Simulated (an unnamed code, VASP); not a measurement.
BN: VASP beside the unnamed code

```
B N
1.0
     2.46729    0.00000    0.00000
    -1.23364    2.13673    0.00000
     0.00000    0.00000    6.92345
B N
2 2
Cartesian
  0.0000 1.4245 1.7309
  1.2336 0.7122 5.1926
  0.0000 1.4245 5.1926
  1.2336 0.7122 1.7309
```

Alike in both runs: task single point; functional LDA; k mesh 12 × 12 × 4; occupations gaussian, width 0.05 eV; no spin polarisation.

|  | VASP | unnamed code |
| --- | --- | --- |
| version | VASP 6.6.1 | unnamed code |
| potentials or method | VASP PAW LDA potentials, release 64 (B, N), cutoff 520 eV | scalar-relativistic, plane waves, PAW |
| valence electrons in the cell | 16 | 16 |

The unnamed code gave:

| Quantity | Value |
| --- | --- |
| gap on the k mesh at the Fermi level (eV) | 4.22 |
| least direct gap on the mesh (eV) | 4.62 |
| pressure (GPa) | 5.8 |
| traceless stress, the component that is largest in VASP (GPa) | -7.01 |

Problem. Estimate VASP's values.

Solution. gap on the k mesh at the Fermi level (eV): 4.21; least direct gap on the mesh (eV): 4.62; pressure (GPa): 6.4; traceless stress, the component that is largest in VASP (GPa): -7.78.

LDA's correlation is that of Perdew and Zunger in VASP and of Perdew and Wang (1992) in the unnamed code.

Cost of the runs:

- unnamed code: 1.3 s of wall time on 1 thread of an Intel Xeon 6975P-C (Granite Rapids), started by `dft run input.yaml --threads 1 --pin off --max-ram 2048MiB --backend cpu --events-out ev --progress --plain --runs-dir out`.

Each time is that of a single run on a shared host, so it is rough. A time includes anything else that the run computed. The unnamed code was a development build.
